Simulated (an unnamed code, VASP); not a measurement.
**Two plane-wave programs on IrS**

The input INCAR:

```
ALGO = Normal
EDIFF = 1E-6
ENCUT = 560
GGA = PS
GGA_COMPAT = F
ISIF = 2
ISMEAR = 0
LASPH = T
LCHARG = F
LREAL = F
LWAVE = F
NBANDS = 18
NELM = 120
PREC = Accurate
SIGMA = 0.05
```

The input KPOINTS:

```
k-points
0
Gamma
  10 10 10
```

File POSCAR:

```
IrS
1.0
    0.0000000000      2.4513117020      2.4513117020
    2.4391161214      0.0121955806      2.4391161214
    2.4391161214      2.4391161214      0.0121955806
Ir S
1 1
Direct
    0.5000000000      0.5000000000      0.5000000000
    0.0000000000      0.0000000000      0.0000000000
```

Input for the unnamed code:

```yaml
crystal:
  lattice:
    - [0.0, 2.451311702, 2.451311702]
    - [2.4391161214, 0.0121955806, 2.4391161214]
    - [2.4391161214, 2.4391161214, 0.0121955806]
  atoms:
    - { symbol: Ir, position: [0.5, 0.5, 0.5] }
    - { symbol: S, position: [0.0, 0.0, 0.0] }
basis:
  ecutwfc: 420
  ecutrho_ratio: 4
kpoints:
  mp_grid: { grid: [10, 10, 10] }
hamiltonian:
  xc: pbesol
scf:
  occupations: { method: gaussian, width: 0.05 }
output:
  forces: true
  stress: true
  eigenvalues: true
```

Change from the starting cell: strain e4 = +0.01, atoms carried along.

Alike in both runs: task single point; functional PBEsol; k mesh 10 × 10 × 10; occupations gaussian, width 0.05 eV; no spin polarisation.

|  | VASP | unnamed code |
| --- | --- | --- |
| version | VASP 6.6.1 | unnamed code |
| potentials or method | VASP PAW PBE potentials, release 64 (Ir_sv_GW, S) | scalar-relativistic, plane waves, PAW |
| plane-wave cutoff (eV) | 560 | 420 |
| valence electrons in the cell | 23 | 23 |

VASP gave:

* gap on the k mesh at the Fermi level (eV): none
* pressure (GPa): -0.7
* traceless stress, the component that is largest in VASP (GPa): -0.13

Question: What did the unnamed code give for the same quantities?

Answer: gap on the k mesh at the Fermi level (eV): none; pressure (GPa): 0.0; traceless stress, the component that is largest in VASP (GPa): -0.13.

VASP's potentials were made for PBE, not for PBEsol. A gap of «none» marks a metal or a gap that the smearing closes. With one functional, cell and mesh, what is left measures potentials, basis and numerics.

Spin-orbit coupling is off throughout.

How long it took:

- unnamed code: 1.9 s of wall time on 4 threads (processor not recorded), started by `dft run input.yaml --threads 4 --pin off --max-ram 4096MiB --backend cpu --events-out ev --progress --plain --runs-dir out`.

Each run was timed once on a host shared with other jobs, which can slow it. A run may also have computed things that aren't shown. The unnamed code was a development build.
